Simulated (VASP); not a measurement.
# Os: single point with PBE

Crystal: Os.

```
CELL_PARAMETERS angstrom
-1.54563 1.54563 1.54563
1.54563 -1.54563 1.54563
1.54563 1.54563 -1.54563
ATOMIC_POSITIONS crystal
Os 0.00000 0.00000 0.00000
```

This isn't the form of Os at room conditions, which is hcp.

```json
{
 "Program": "VASP 6.6.1",
 "Task": "single point",
 "Functional": "PBE",
 "Potentials or basis": "VASP PAW PBE potentials, release 64 (Os)",
 "Cutoff": "600 eV",
 "k mesh": "20 × 20 × 20",
 "Occupations": "gaussian, width 0.05 eV",
 "Spin": "no spin polarisation"
}
```

```yaml
Pressure: 0.2 GPa
Band_gap_on_the_k_mesh: zero (bands 4 and 5 overlap by 4.42 eV)
```

Levels at points of the mesh, in eV from the Fermi level:
```csv
k point,band 1,band 2,band 3,band 4,band 5,band 6,band 7,band 8
"(0.00, 0.00, 0.00)",-10.70,-3.23,-3.23,-3.23,-0.04,-0.04,16.23,16.23
"(0.50, 0.00, 0.00)",-7.51,-5.23,-0.18,-0.17,0.57,3.16,8.75,12.47
"(0.50, 0.50, 0.50)",-7.09,-7.09,2.36,2.36,2.36,7.81,7.81,7.81
```

Run time: 18 s on 1 thread of Intel(R) Xeon(R) Processor (Emerald Rapids) (shared host), peak memory 0.18 GiB.

Caveat: spin-orbit coupling is left out, which moves the levels of the heavy elements.
